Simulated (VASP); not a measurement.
A run of VASP 6.6.1:

POSCAR

```
LaTl
1.0
    3.9501388400      0.0000000000      0.0000000000
    0.0000000000      3.9501388400      0.0000000000
    0.0000000000      0.0000000000      3.9501388400
La Tl
1 1
Direct
    0.0000000000      0.0000000000      0.0000000000
    0.5000000000      0.5000000000      0.5000000000
```

The input INCAR.step1:

```
SYSTEM = LaTl
PREC     = Accurate       ! precision mode
ENCUT    = 520            ! plane-wave cutoff, eV
ISMEAR   = -1             ! smearing method
SIGMA    = 0.1            ! smearing width, eV
LREAL    = .False.        ! projectors in reciprocal space
LASPH    = .True.         ! aspherical terms in the spheres
NELM     = 100            ! most SCF steps
GGA      = PE             ! functional
ALGO     = Normal         ! electronic algorithm
EDIFF    = 1E-4           ! SCF threshold, eV
LWAVE    = .True.         ! write WAVECAR
LCHARG   = .False.        ! write CHGCAR
```

INCAR.step2

```
SYSTEM = LaTl
PREC     = Accurate       ! precision mode
ENCUT    = 520            ! plane-wave cutoff, eV
EDIFF    = 1E-6           ! SCF threshold, eV
ISMEAR   = -1             ! smearing method
SIGMA    = 0.1            ! smearing width, eV
LREAL    = .False.        ! projectors in reciprocal space
LASPH    = .True.         ! aspherical terms in the spheres
NELM     = 100            ! most SCF steps
ALGO     = Normal         ! electronic algorithm
ISIF     = 2              ! what is computed and relaxed
LWAVE    = .False.        ! write WAVECAR
LCHARG   = .False.        ! write CHGCAR
METAGGA  = R2SCAN         ! meta-GGA
LMIXTAU  = .True.       
IBRION   = 2              ! ionic algorithm
NSW      = 50             ! ionic steps
EDIFFG   = -0.01          ! ionic threshold
ISTART   = 1
```

The input KPOINTS:

```
regular mesh
0
Gamma
  9 9 9
  0 0 0
```

Potentials or basis: VASP PAW PBE potentials, release 64 (La, Tl_d).

Command:

```console
$ cat potpaw_PBE.64/La/POTCAR potpaw_PBE.64/Tl_d/POTCAR > POTCAR
$ cp INCAR.step1 INCAR
$ mpirun -np 1 vasp_std > vasp.out
$ cp INCAR.step2 INCAR
$ mpirun -np 1 vasp_std > vasp.out
```

Hardware: 1 thread of Oxide Virtual Turin-like Processor, with other jobs on the host.

**Question.** How long does it take, and how much memory?

**Answer.** Run time: 2.8 min on 1 thread of Oxide Virtual Turin-like Processor (shared host), peak memory 0.17 GiB. Counts: k points 35, ion steps 1.
